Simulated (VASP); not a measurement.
Wanted: the native input for a VASP 6.6.1 run.

| Item | Value |
| --- | --- |
| Task | single point |
| Functional | PBE |
| Potentials or basis | VASP PAW PBE potentials, release 64 (Tl_d) |
| Cutoff | 400 eV |
| k mesh | 9 × 9 × 4 |
| Occupations | gaussian, width 0.1 eV |
| Spin | no spin polarisation |
| Dipole correction | no |
| Further INCAR settings | ALGO = Normal; EDIFF = 1e-06; NBANDS = 12 |

The structure of Tl lies in POSCAR:

```
Tl
1.0
    4.1151798176      0.0000000000      0.0000000000
   -2.0575899088      3.5638502632      0.0000000000
    0.0000000000      0.0000000000      7.1780600000
Tl
1
Direct
    0.0000000000      0.0000000000      0.5000000000
```

These files were run (other wordings do the same):

INCAR

```
ALGO     = Normal         # electronic algorithm
EDIFF    = 1E-6           # SCF threshold, eV
ENCUT    = 400            # plane-wave cutoff, eV
GGA      = PE             # functional
GGA_COMPAT= False        
ISIF     = 2              # what is computed and relaxed
ISMEAR   = 0              # smearing method
LASPH    = True           # aspherical terms in the spheres
LCHARG   = False          # write CHGCAR
LREAL    = False          # projectors in reciprocal space
LWAVE    = False          # write WAVECAR
NBANDS   = 12             # bands
NELM     = 120            # most SCF steps
PREC     = Accurate       # precision mode
SIGMA    = 0.1            # smearing width, eV
```

KPOINTS

```
k-points
0
Gamma
  9 9 4
```

Potentials or basis: VASP PAW PBE potentials, release 64 (Tl_d).

Command:

```bash
$ cat potpaw_PBE.64/Tl_d/POTCAR > POTCAR
$ mpirun -np 1 vasp_std > vasp.out
```

It gave:

```
Pressure               : -1.4 GPa
Band gap on the k mesh : zero (an odd number of electrons rules out a gap without spin polarisation)
```

Caveat: spin-orbit coupling is left out, which moves the levels of the heavy elements.

It took 18 s on 1 thread of AMD EPYC 7R13 Processor (Zen 3), with other jobs on the host, peak memory 0.16 GiB.
